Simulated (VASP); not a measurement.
# Al (Fm-3m) in VASP: a series of runs

Runs on Al. Level: r2SCAN. Tasks: single point.

Everything below comes from runs of VASP 6.6.1. Logs are shortened: lines on timing, memory, paths and dates and some standing lists are left out, and cuts for length are marked.

## 1. The cell of the first run

It takes space group Fm-3m (No. 225, cubic). Conventional cell: a = 3.911 Å, b = 3.911 Å, c = 3.911 Å, α = 90.00°, β = 90.00°, γ = 90.00°. Al (site symmetry m-3m) has 12 Al at 2.77 Å within 3.6 Å.

## 2. Single point, r2SCAN (14.95 Å³/atom)

POSCAR

```
Al
1.0
    0.0000000000      1.9552568749      1.9552568749
    1.9552568749      0.0000000000      1.9552568749
    1.9552568749      1.9552568749      0.0000000000
Al
1
Direct
    0.0000000000      0.0000000000      0.0000000000
```

INCAR.step1

```
SYSTEM = Al
PREC = Accurate
ENCUT = 550
ISMEAR = 0
SIGMA = 0.1
LREAL = .False.
LASPH = .True.
NELM = 120
NBANDS = 8
GGA = PE
ALGO = Normal
EDIFF = 1E-5
LWAVE = .True.
LCHARG = .False.
GGA_COMPAT = .False.
```

INCAR.step2

```
SYSTEM = Al
PREC = Accurate
ENCUT = 550
EDIFF = 1E-6
ISMEAR = 0
SIGMA = 0.1
LREAL = .False.
LASPH = .True.
NELM = 120
ALGO = Normal
ISIF = 2
LWAVE = .False.
LCHARG = .False.
METAGGA = R2SCAN
LMIXTAU = .True.
NBANDS = 8
ISTART = 1
GGA_COMPAT = .False.
```

KPOINTS

```
Automatic mesh
0
Gamma
  18 18 18
  0 0 0
```

Potentials or basis: VASP PAW PBE potentials, release 64 (Al).

Launch:

```console
$ cat potpaw_PBE.64/Al/POTCAR > POTCAR
$ cp INCAR.step1 INCAR
$ mpirun -np 1 vasp_std > vasp.out
$ cp INCAR.step2 INCAR
$ mpirun -np 1 vasp_std > vasp.out
```

OUTCAR:

```text
SYSTEM = Al
   PREC = Accurate
   ENCUT = 550
   EDIFF = 1E-6
   ISMEAR = 0
   LREAL = .False.
   LASPH = .True.
   NELM = 120
   ISIF = 2
   METAGGA = R2SCAN
   ISTART = 1

 ion  position               nearest neighbor table
   1  0.000  0.000  0.000-

  LATTYP: Found a face centered cubic cell.
 ALAT       =     3.9105137498

  Lattice vectors:

 A1 = (   0.0000000000,   1.9552568749,   1.9552568749)
 A2 = (   1.9552568749,   0.0000000000,   1.9552568749)
 A3 = (   1.9552568749,   1.9552568749,   0.0000000000)

Analysis of symmetry for initial positions (statically):
=====================================================================
 Subroutine PRICEL returns:
 Original cell was already a primitive cell.

 Routine SETGRP: Setting up the symmetry group for a
 face centered cubic supercell.

 Subroutine GETGRP returns: Found 48 space group operations
 (whereof 48 operations were pure point group operations)
 out of a pool of 48 trial point group operations.

The static configuration has the point symmetry O_h .

Analysis of symmetry for dynamics (positions and initial velocities):
=====================================================================
 Subroutine PRICEL returns:
 Original cell was already a primitive cell.

 Routine SETGRP: Setting up the symmetry group for a
 face centered cubic supercell.

 Subroutine GETGRP returns: Found 48 space group operations
 (whereof 48 operations were pure point group operations)
 out of a pool of 48 trial point group operations.

The dynamic configuration has the point symmetry O_h .

 Subroutine INISYM returns: Found 48 space group operations
 (whereof 48 operations are pure point group operations),
 and found     1 'primitive' translations

----------------------------------------------------------------------------------------

                                     Primitive cell

  volume of cell :      14.9500

  direct lattice vectors                    reciprocal lattice vectors
     0.000000000  1.955256875  1.955256875    -0.255720876  0.255720876  0.255720876
     1.955256875  0.000000000  1.955256875     0.255720876 -0.255720876  0.255720876
     1.955256875  1.955256875  0.000000000     0.255720876  0.255720876 -0.255720876

  length of vectors
     2.765150790  2.765150790  2.765150790     0.442921549  0.442921549  0.442921549

  position of ions in fractional coordinates (direct lattice)
     0.000000000  0.000000000  0.000000000

  ion indices of the primitive-cell ions
   primitive index   ion index
                 1           1

----------------------------------------------------------------------------------------

 KPOINTS: Automatic mesh

Automatic generation of k-mesh.
 Grid dimensions read from file:
 generate k-points for:   18   18   18

 Generating k-lattice:

  Cartesian coordinates                     Fractional coordinates (reciprocal lattice)
    -0.014206715  0.014206715  0.014206715     0.055555556  0.000000000  0.000000000
     0.014206715 -0.014206715  0.014206715     0.000000000  0.055555556  0.000000000
     0.014206715  0.014206715 -0.014206715     0.000000000  0.000000000  0.055555556

  Length of vectors
     0.024606753  0.024606753  0.024606753

  Shift w.r.t. Gamma in fractional coordinates (k-lattice)
     0.000000000  0.000000000  0.000000000

 Subroutine IBZKPT returns following result:
 ===========================================

 Found    195 irreducible k-points:

 Following reciprocal coordinates:
            Coordinates               Weight
  0.000000  0.000000  0.000000      1.000000
  0.055556  0.000000  0.000000      8.000000
  0.111111  0.000000  0.000000      8.000000
  0.166667  0.000000  0.000000      8.000000
  0.222222  0.000000  0.000000      8.000000
  0.277778  0.000000  0.000000      8.000000
[... 16 lines left out ...]
 -0.277778  0.055556  0.000000     24.000000
 -0.222222  0.055556  0.000000     24.000000
 [... further k-points ...]
   k-points           NKPTS =    195   k-points in BZ     NKDIM =    195   number of bands    NBANDS=      8
   number of dos      NEDOS =    301   number of ions     NIONS =      1
   total plane-waves  NPLWV =  13824
   dimension x,y,z NGX =    24 NGY =   24 NGZ =   24
   dimension x,y,z NGXF=    48 NGYF=   48 NGZF=   48
   ions per type =               1
   NGX,Y,Z   is equivalent  to a cutoff of  14.43, 14.43, 14.43 a.u.
   NGXF,Y,Z  is equivalent  to a cutoff of  28.86, 28.86, 28.86 a.u.
 SYSTEM =  Al
   PREC   = accura    normal or accurate (medium, high low for compatibility)
   ISTART =      1    job   : 0-new  1-cont  2-samecut
   ICHARG =      0    charge: 1-file 2-atom 10-const
   ISPIN  =      1    spin polarized calculation?
   LNONCOLLINEAR =      F non collinear calculations
   LSORBIT =      F    spin-orbit coupling
   LASPH  =      T    aspherical Exc in radial PAW
   ENCUT  =  550.0 eV  40.42 Ry    6.36 a.u.   5.29  5.29  5.29*2*pi/ulx,y,z
   NELM   =    120;   NELMIN=  2; NELMDL=  0     # of ELM steps
   EDIFF  = 0.1E-05   stopping-criterion for ELM
   LREAL  =      F    real-space projection
   EDIFFG = 0.1E-04   stopping-criterion for IOM
   NSW    =      0    number of steps for IOM
   IBRION =     -1    ionic relax: 0-MD 1-quasi-New 2-CG
   NFREE  =      0    steps in history (QN), initial steepest desc. (CG)
   ISIF   =      2    stress and relaxation
   ISYM   =      2    0-nonsym 1-usesym 2-fastsym
   POTIM  = 0.5000    time-step for ionic-motion
   TEBEG  =    0.0;   TEEND  =   0.0 temperature during run
   PSTRESS=    0.0 pullay stress
   NELECT =       3.0000    total number of electrons
   NUPDOWN=      -1.0000    fix difference up-down
   EMIN   =  10.00;   EMAX   =-10.00  energy-range for DOS
   EFERMI =   0.00;   METHOD = LEGACY
   ISMEAR =     0;   SIGMA  =   0.10  broadening in eV -4-tet -1-fermi 0-gaus
   EFERMI_NEDOS =   21; number of points for ismear=-14 and -15
   IALGO  =     38    algorithm
   IMIX   =      4    mixing-type and parameters
     AMIX     =   0.40;   BMIX     =  1.00
     AMIX_MAG =   1.60;   BMIX_MAG =  1.00
  volume/ion in A,a.u.               =      14.95       100.89
  Fermi-wavevector in a.u.,A,eV,Ry     =   0.958447  1.811202 12.498592  0.918621
  Thomas-Fermi vector in A             =   2.087555
   LORBIT       =      0    0 simple, 1 ext, 2 COOP (PROOUT), +10 PAW based schemes
   METAGGA = R2SCAN    functional components
   LHFCALC =     F    Hartree Fock is set to
   AEXX    =    0.0000 exact exchange contribution
   IVDW    =     0    specifies the selected vdW correction
   LEPSILON=     F    determine dielectric tensor
   LRPA    =     F    only Hartree local field effects (RPA)
 non-spin polarized calculation
 Gauss-broadening in eV      SIGMA  =   0.10
  energy-cutoff  :      550.00
  volume of cell :       14.95
 maximum number of plane-waves:       452
 NGX is ok and might be reduce to    24

 number of electron       3.0000000 magnetization

 Free energy of the ion-electron system (eV)
  ---------------------------------------------------
  ext. energy  EPLUGINS =         0.00000000
  ---------------------------------------------------
  free energy    TOTEN  =        -6.72076490 eV

  energy without entropy =       -6.71874934  energy(sigma->0) =       -6.71975712

 E-fermi :   9.0872     XC(G=0): -11.2768

 val. band max:        9.0707740358   @ k =  -0.3889   0.3889   0.0000
 cond. band min:       9.1466493639   @ k =   0.5000   0.3889   0.0000
 fundamental gap:      0.0758753282
 Fermi energy:         9.0871968851

 k-point     1 :       0.0000    0.0000    0.0000
  band No.  band energies     occupation
      1      -3.4722      2.00000
      2      22.9779      0.00000
      3      22.9779      0.00000
      4      22.9779      0.00000
      5      25.7121      0.00000
      6      25.7121      0.00000
      7      25.7121      0.00000
      8      27.1787      0.00000

 k-point     2 :       0.0556    0.0000    0.0000
  band No.  band energies     occupation
      1      -3.3772      2.00000
      2      21.4634      0.00000
      3      22.7590      0.00000
      4      22.7590      0.00000
      5      26.0528      0.00000
      6      26.0851      0.00000
      7      26.0851      0.00000
      8      28.2785      0.00000

 k-point     3 :       0.1111    0.0000    0.0000
  band No.  band energies     occupation
      1      -3.0927      2.00000
      2      19.0221      0.00000
      3      22.3186      0.00000
      4      22.3186      0.00000
      5      25.9425      0.00000
      6      26.9759      0.00000
      7      26.9759      0.00000
      8      29.0974      0.00000

 k-point     4 :       0.1667    0.0000    0.0000
  band No.  band energies     occupation
      1      -2.6198      2.00000
      2      16.5299      0.00000
      3      21.8898      0.00000
      4      21.8898      0.00000
      5      25.6828      0.00000
      6      27.5883      0.00000
      7      27.5883      0.00000
      8      28.3791      0.00000

 k-point     5 :       0.2222    0.0000    0.0000
  band No.  band energies     occupation
      1      -1.9606      2.00000
      2      14.1144      0.00000
      3      21.5584      0.00000
      4      21.5584      0.00000
      5      25.4391      0.00000
      6      26.4364      0.00000
      7      26.4364      0.00000
      8      29.6812      0.00000

 k-point     6 :       0.2778    0.0000    0.0000
  band No.  band energies     occupation
      1      -1.1181      2.00000
      2      11.8156      0.00000
      3      21.3533      0.00000
      4      21.3533      0.00000
      5      25.2834      0.00000
      6      25.2998      0.00000
      7      25.2998      0.00000
      8      29.8183      0.00000

 k-point     7 :       0.3333    0.0000    0.0000
  band No.  band energies     occupation
      1      -0.0961      2.00000
      2       9.6527      0.00000
      3      21.2836      0.00000
      4      21.2836      0.00000
      5      24.3018      0.00000
      6      24.3018      0.00000
      7      25.2519      0.00000
      8      28.8071      0.00000
[... 133 lines left out ...]
 k-point    20 :      -0.4444    0.0556    0.0000
  band No.  band energies     occupation
      1       3.0112      2.00000
      2       5.3025      2.00000
      3      19.8223      0.00000
      4      21.1440      0.00000
      5      22.9327      0.00000
      6      23.2620      0.00000
      7      26.5375      0.00000
      8      27.9100      0.00000

 k-point    21 :      -0.3889    0.0556    0.0000
  band No.  band energies     occupation
      1       1.6161      2.00000
      2       7.0793      2.00000
      3      19.5440      0.00000
      4      21.7593      0.00000
      5      23.0064      0.00000
      6      23.5880      0.00000
      7      26.2435      0.00000
      8      28.5578      0.00000

 k-point    22 :      -0.3333    0.0556    0.0000
  band No.  band energies     occupation
      1       0.3655      2.00000
      2       9.0374      1.51833
      3      19.4174      0.00000
      4      22.3615      0.00000
      5      23.0706      0.00000
      6      24.3970      0.00000
      7      26.0753      0.00000
      8      29.3719      0.00000

 k-point    23 :      -0.2778    0.0556    0.0000
  band No.  band energies     occupation
      1      -0.7145      2.00000
      2      11.1470      0.00000
      3      19.4457      0.00000
      4      22.6064      0.00000
      5      23.7910      0.00000
      6      25.3224      0.00000
      7      26.0797      0.00000
      8      30.2507      0.00000

 k-point    24 :      -0.2222    0.0556    0.0000
  band No.  band energies     occupation
      1      -1.6167      2.00000
      2      13.3931      0.00000
      3      19.6295      0.00000
      4      22.7758      0.00000
      5      24.8674      0.00000
      6      25.9951      0.00000
      7      26.5966      0.00000
      8      29.0309      0.00000

 [... further k-points ...]

------------------------ aborting loop because EDIFF is reached ----------------------------------------

  FORCE on cell =-STRESS in cart. coord.  units (eV):
  Direction    XX          YY          ZZ          XY          YZ          ZX
  --------------------------------------------------------------------------------------
  -------------------------------------------------------------------------------------
  Total        0.5767850      0.5767850      0.5767850     -0.0000000     -0.0000000     -0.0000000
  in kB       61.8134646     61.8134646     61.8134646     -0.0000000     -0.0000000     -0.0000000
  external PRESSURE =      61.8134646 kB  Pullay stress =       0.0000000 kB

 VOLUME and BASIS-vectors are now :
 -----------------------------------------------------------------------------
  energy-cutoff  :      550.00
  volume of cell :       14.95
      direct lattice vectors                 reciprocal lattice vectors
     0.000000000  1.955256875  1.955256875    -0.255720876  0.255720876  0.255720876
     1.955256875  0.000000000  1.955256875     0.255720876 -0.255720876  0.255720876
     1.955256875  1.955256875  0.000000000     0.255720876  0.255720876 -0.255720876

 POSITION                                       TOTAL-FORCE (eV/Angst)
 -----------------------------------------------------------------------------------
      0.00000      0.00000      0.00000        -0.000000      0.000000     -0.000000
 -----------------------------------------------------------------------------------
    total drift:                                0.000000     -0.000000      0.000000

  FREE ENERGIE OF THE ION-ELECTRON SYSTEM (eV)
  ---------------------------------------------------
  free  energy   TOTEN  =        -6.7207649003 eV

  energy  without entropy=       -6.7187493387  energy(sigma->0) =       -6.71975712
```

Wall time 46 s (1 thread of Intel Xeon (Emerald Rapids), shared host); peak memory 0.15 GiB.

What came out:

```
Free energy            : -6.7208 eV
Pressure               : 6.2 GPa
Band gap on the k mesh : zero (an odd number of electrons rules out a gap without spin polarisation)
```

Caveat: the cell stands under pressure; the PAW data sets were made with another functional, which shifts forces and pressure a little.

## 3. Single point, r2SCAN (16.38 Å³/atom)

This run uses another cell than the first one, of 16.38 Å³/atom.

POSCAR

```
Al
1.0
    0.0000000000      2.0157667564      2.0157667564
    2.0157667564      0.0000000000      2.0157667564
    2.0157667564      2.0157667564      0.0000000000
Al
1
Direct
    0.0000000000      0.0000000000      0.0000000000
```

INCAR.step1

```
PREC = Accurate ; ENCUT = 550
ISMEAR = 0 ; SIGMA = 0.1
LREAL = F ; LASPH = T
NELM = 120 ; NBANDS = 8
GGA = PE ; ALGO = Normal
EDIFF = 1E-5 ; LWAVE = T
LCHARG = F ; GGA_COMPAT = F
```

INCAR.step2

```
PREC = Accurate ; ENCUT = 550
EDIFF = 1E-6 ; ISMEAR = 0
SIGMA = 0.1 ; LREAL = F
LASPH = T ; NELM = 120
ALGO = Normal ; ISIF = 2
LWAVE = F ; LCHARG = F
METAGGA = R2SCAN ; LMIXTAU = T
NBANDS = 8 ; ISTART = 1
GGA_COMPAT = F
```

KPOINTS

```
Automatic mesh
0
Gamma
  18 18 18
```

Potentials or basis: VASP PAW PBE potentials, release 64 (Al).

Launch:

```console
$ cat potpaw_PBE.64/Al/POTCAR > POTCAR
$ cp INCAR.step1 INCAR
$ mpirun -np 1 vasp_std > vasp.out
$ cp INCAR.step2 INCAR
$ mpirun -np 1 vasp_std > vasp.out
```

OUTCAR:

```text
PREC = Accurate
   ENCUT = 550
   EDIFF = 1E-6
   ISMEAR = 0
   LREAL = F
   LASPH = T
   NELM = 120
   ISIF = 2
   METAGGA = R2SCAN
   ISTART = 1

 ion  position               nearest neighbor table
   1  0.000  0.000  0.000-

  LATTYP: Found a face centered cubic cell.
 ALAT       =     4.0315335128

  Lattice vectors:

 A1 = (   0.0000000000,   2.0157667564,   2.0157667564)
 A2 = (   2.0157667564,   0.0000000000,   2.0157667564)
 A3 = (   2.0157667564,   2.0157667564,   0.0000000000)

Analysis of symmetry for initial positions (statically):
=====================================================================
 Subroutine PRICEL returns:
 Original cell was already a primitive cell.

 Routine SETGRP: Setting up the symmetry group for a
 face centered cubic supercell.

 Subroutine GETGRP returns: Found 48 space group operations
 (whereof 48 operations were pure point group operations)
 out of a pool of 48 trial point group operations.

The static configuration has the point symmetry O_h .

[... 160 lines left out ...]

 val. band max:        8.0836456207   @ k =  -0.3333   0.3889   0.0556
 cond. band min:       8.0970021900   @ k =  -0.2222   0.3889   0.1667
 fundamental gap:      0.0133565693
 Fermi energy:         8.0938105622

 k-point     1 :       0.0000    0.0000    0.0000
  band No.  band energies     occupation
      1      -3.7971      2.00000
      2      21.4550      0.00000
      3      21.4550      0.00000
      4      21.4550      0.00000
      5      23.4120      0.00000
      6      23.4121      0.00000
      7      23.4121      0.00000
      8      25.5065      0.00000
[... 243 lines left out ...]
 k-point    24 :      -0.2222    0.0556    0.0000
  band No.  band energies     occupation
      1      -2.0443      2.00000
      2      12.1927      0.00000
      3      18.0442      0.00000
      4      21.0785      0.00000
      5      22.9557      0.00000
      6      24.0825      0.00000
      7      24.5765      0.00000
      8      26.8888      0.00000

 [... further k-points ...]

------------------------ aborting loop because EDIFF is reached ----------------------------------------

  FORCE on cell =-STRESS in cart. coord.  units (eV):
  Direction    XX          YY          ZZ          XY          YZ          ZX
  --------------------------------------------------------------------------------------
  -------------------------------------------------------------------------------------
  Total       -0.2899380     -0.2899380     -0.2899380     -0.0000000      0.0000000     -0.0000000
  in kB      -28.3572961    -28.3572961    -28.3572961     -0.0000000      0.0000000     -0.0000000
  external PRESSURE =     -28.3572961 kB  Pullay stress =       0.0000000 kB

 VOLUME and BASIS-vectors are now :
 -----------------------------------------------------------------------------
  energy-cutoff  :      550.00
  volume of cell :       16.38
      direct lattice vectors                 reciprocal lattice vectors
     0.000000000  2.015766756  2.015766756    -0.248044571  0.248044571  0.248044571
     2.015766756  0.000000000  2.015766756     0.248044571 -0.248044571  0.248044571
     2.015766756  2.015766756  0.000000000     0.248044571  0.248044571 -0.248044571

 POSITION                                       TOTAL-FORCE (eV/Angst)
 -----------------------------------------------------------------------------------
      0.00000      0.00000      0.00000         0.000000      0.000000      0.000000
 -----------------------------------------------------------------------------------
    total drift:                                0.000000      0.000000     -0.000000

  FREE ENERGIE OF THE ION-ELECTRON SYSTEM (eV)
  ---------------------------------------------------
  free  energy   TOTEN  =        -6.7320194425 eV

  energy  without entropy=       -6.7292986805  energy(sigma->0) =       -6.73065906
```

OUTCAR.step1:

```text
PREC = Accurate
   ENCUT = 550
   ISMEAR = 0
   LREAL = F
   LASPH = T
[... 480 lines left out ...]

 POSITION                                       TOTAL-FORCE (eV/Angst)
 -----------------------------------------------------------------------------------
      0.00000      0.00000      0.00000         0.000000      0.000000      0.000000
 -----------------------------------------------------------------------------------
    total drift:                               -0.000000     -0.000000     -0.000000

  FREE ENERGIE OF THE ION-ELECTRON SYSTEM (eV)
  ---------------------------------------------------
  free  energy   TOTEN  =        -3.7443606741 eV

  energy  without entropy=       -3.7413952056  energy(sigma->0) =       -3.74287794
```

Wall time 78 s (1 thread of Intel Xeon 8481C, shared host); peak memory 0.15 GiB.

Results:

| Item | Value |
| --- | --- |
| Free energy | -6.7320 eV |
| Pressure | -2.8 GPa |
| Band gap on the k mesh | zero (an odd number of electrons rules out a gap without spin polarisation) |

Caveat: the PAW data sets were made with another functional, which shifts forces and pressure a little.

The gap in the log of VASP goes by the Fermi energy; the results here count the filled bands.